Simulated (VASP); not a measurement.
Set up this calculation in VASP 6.6.1, as the native input.

```yaml
Task: single point
Functional: r2SCAN
Potentials_or_basis: VASP PAW PBE potentials, release 64 (Mn_pv)
Cutoff: 520 eV
k_mesh: 8 × 8 × 8
Occupations: fermi-dirac, width 0.1 eV
Spin: no spin polarisation
Dipole_correction: no
Further_INCAR_settings: ALGO = Normal; EDIFF = 1e-06; NBANDS = 62
```

The system is Mn.

```
Mn
1.0
     4.37884    0.00000    0.00000
     0.00000    4.37884    0.00000
     0.00000    0.00000    4.37884
Mn
8
Direct
  0.00000 0.00000 0.00000
  0.50000 0.50000 0.50000
  0.25000 0.00000 0.50000
  0.75000 0.00000 0.50000
  0.50000 0.25000 0.00000
  0.50000 0.75000 0.00000
  0.00000 0.50000 0.25000
  0.00000 0.50000 0.75000
```

These files were run (other wordings do the same):

POSCAR

```
Mn
1.0
    4.3788381888      0.0000000000      0.0000000000
    0.0000000000      4.3788381888      0.0000000000
    0.0000000000      0.0000000000      4.3788381888
Mn
8
Direct
    0.0000000000      0.0000000000      1.0000000000
    0.5000000000      0.5000000000      0.5000000000
    0.2500000000      0.0000000000      0.5000000000
    0.7500000000      0.0000000000      0.5000000000
    0.5000000000      0.2500000000      1.0000000000
    0.5000000000      0.7500000000      1.0000000000
    1.0000000000      0.5000000000      0.2500000000
    1.0000000000      0.5000000000      0.7500000000
```

INCAR.step1

```
SYSTEM = Mn
PREC = Accurate ; ENCUT = 520
ISMEAR = -1 ; SIGMA = 0.1
LREAL = .False. ; LASPH = .True.
NELM = 80 ; NBANDS = 62
GGA = PE ; ALGO = Normal
EDIFF = 1E-4 ; LWAVE = .True.
LCHARG = .False.
```

INCAR.step2

```
SYSTEM = Mn
PREC = Accurate ; ENCUT = 520
EDIFF = 1E-6 ; ISMEAR = -1
SIGMA = 0.1 ; LREAL = .False.
LASPH = .True. ; NELM = 80
ALGO = Normal ; ISIF = 2
LWAVE = .False. ; LCHARG = .True.
METAGGA = R2SCAN ; LMIXTAU = .True.
LELF = .True. ; LVHAR = .True.
NBANDS = 62 ; ISTART = 1
```

KPOINTS

```
Automatic mesh
0
Gamma
  8 8 8
  0 0 0
```

Potentials or basis: VASP PAW PBE potentials, release 64 (Mn_pv).

Command:

```bash
$ cat potpaw_PBE.64/Mn_pv/POTCAR > POTCAR
$ cp INCAR.step1 INCAR
$ mpirun -np 1 vasp_std > vasp.out
$ cp INCAR.step2 INCAR
$ mpirun -np 1 vasp_std > vasp.out
```

Results of the run:

| Quantity | Value |
| --- | --- |
| Pressure | 0.7 GPa |
| Band gap on the k mesh | zero (band 52 reaches 11.21 eV, above the bottom of band 53 at 10.78 eV) |

Caveat: the PAW data sets were made with another functional, which shifts forces and pressure a little; the run has no spin polarisation.

Wall time 13 min on 1 thread of Intel(R) Xeon(R) Platinum 8259CL CPU @ 2.50GHz (Skylake/Cascade Lake), with other jobs on the host, peak memory 0.29 GiB.
